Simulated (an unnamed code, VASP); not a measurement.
# CaTiOs2Br2: VASP beside the unnamed code

File POSCAR:

```
CaTiOs2Br2
1.0
    3.6271847284      0.0000000000      0.0000000000
    0.0000000000      3.6271847284      0.0000000000
    0.0000000000      0.0000000000     11.4743778793
Ca Ti Os Br
1 1 2 2
Direct
    0.0000000000      0.0000000000      0.7940461446
    0.5000000000      0.5000000000      0.1831509692
    0.5000000000      0.0000000000      0.0205909344
    0.0000000000      0.5000000000      0.0205909344
    0.5000000000      0.5000000000      0.6650926128
    0.0000000000      0.0000000000      0.3165293545
```

Contents of INCAR.step1:

```
PREC = Accurate
ENCUT = 520
ISMEAR = 0
SIGMA = 0.1
LREAL = F
LASPH = T
NELM = 60
NBANDS = 35
GGA = PE
ALGO = Normal
EDIFF = 1E-4
LWAVE = T
LCHARG = F
```

File INCAR.step2:

```
PREC = Accurate
ENCUT = 520
EDIFF = 1E-6
ISMEAR = 0
SIGMA = 0.1
LREAL = F
LASPH = T
NELM = 60
ALGO = Normal
ISIF = 2
LWAVE = F
LCHARG = F
METAGGA = R2SCAN
LMIXTAU = T
NBANDS = 35
ISTART = 1
```

The input KPOINTS:

```
Automatic mesh
0
Gamma
  8 8 4
```

Input for the unnamed code:

```yaml
crystal:
  lattice:
    - [3.6271847284, 0.0, 0.0]
    - [0.0, 3.6271847284, 0.0]
    - [0.0, 0.0, 11.4743778793]
  atoms:
    - { symbol: Ca, position: [0.0, 0.0, 0.7940461446] }
    - { symbol: Ti, position: [0.5, 0.5, 0.1831509692] }
    - { symbol: Os, position: [0.5, 0.0, 0.0205909344] }
    - { symbol: Os, position: [0.0, 0.5, 0.0205909344] }
    - { symbol: Br, position: [0.5, 0.5, 0.6650926128] }
    - { symbol: Br, position: [0.0, 0.0, 0.3165293545] }
basis:
  ecutwfc: 500
kpoints:
  mp_grid: { grid: [8, 8, 4] }
  band_path:
    path:
      - [[0.0, 0.0, 0.0], [0.0, 0.5, 0.0], [0.5, 0.5, 0.0], [0.0, 0.0, 0.0], [0.0, 0.0, 0.5], [0.0, 0.5, 0.5], [0.5, 0.5, 0.5], [0.0, 0.0, 0.5]]
      - [[0.0, 0.5, 0.0], [0.0, 0.5, 0.5]]
      - [[0.5, 0.5, 0.0], [0.5, 0.5, 0.5]]
    npoints: 14
hamiltonian:
  xc: r2scan
scf:
  occupations: { method: gaussian, width: 0.1 }
  n_extra_bands: 15
output:
  forces: true
  stress: true
  eigenvalues: true
  populations: true
  dos: { projected: true, de: 0.02, nscf_kmesh: { grid: [10, 10, 5] } }
  bader: true
  write_density: true
  write_potential: true
  elf: true
  volumetric_format: npy
```

Alike in both runs: task single point; functional r2SCAN; k mesh 8 × 8 × 4; occupations gaussian, width 0.1 eV; no spin polarisation.

|  | VASP | unnamed code |
| --- | --- | --- |
| version | VASP 6.6.1 | unnamed code |
| potentials or method | VASP PAW PBE potentials, release 64 (Ca_sv, Ti_sv, Os, Br) | scalar-relativistic, plane waves, PAW |
| plane-wave cutoff (eV) | 520 | 500 |
| valence electrons in the cell | 52 | 68 |

The unnamed code gave:

```
gap on the k mesh at the Fermi level (eV)                     : none
pressure (GPa)                                                : -1.7
traceless stress, the component that is largest in VASP (GPa) : 0.47
rms of the force components (eV/Å)                            : 0.065
```

**Question.** Estimate VASP's values.

**Answer.** gap on the k mesh at the Fermi level (eV): none; pressure (GPa): -1.5; traceless stress, the component that is largest in VASP (GPa): 0.45; rms of the force components (eV/Å): 0.044.

VASP's potentials were made for PBE, not for r2SCAN. Atom by atom the forces differ by 0.021 eV/Å (rms over components). A gap of «none» marks a metal or a gap that the smearing closes. VASP's potentials hold 52 valence electrons a cell and the unnamed code's 68, so a difference there can come from the potentials and not from the codes.

Spin-orbit coupling is off throughout.

Time and hardware:

- unnamed code: 5.8 min of wall time on 1 thread of an Intel Xeon at 2.5 GHz (Skylake/Cascade Lake), started by `dft run input.yaml --threads 1 --pin off --max-ram 2560MiB --backend cpu --events-out ev --progress --plain --runs-dir out`.

Each run was timed once on a host shared with other jobs, which can slow it. A time includes anything else that the run computed. The unnamed code was a development build. These times show the scale of the cost.
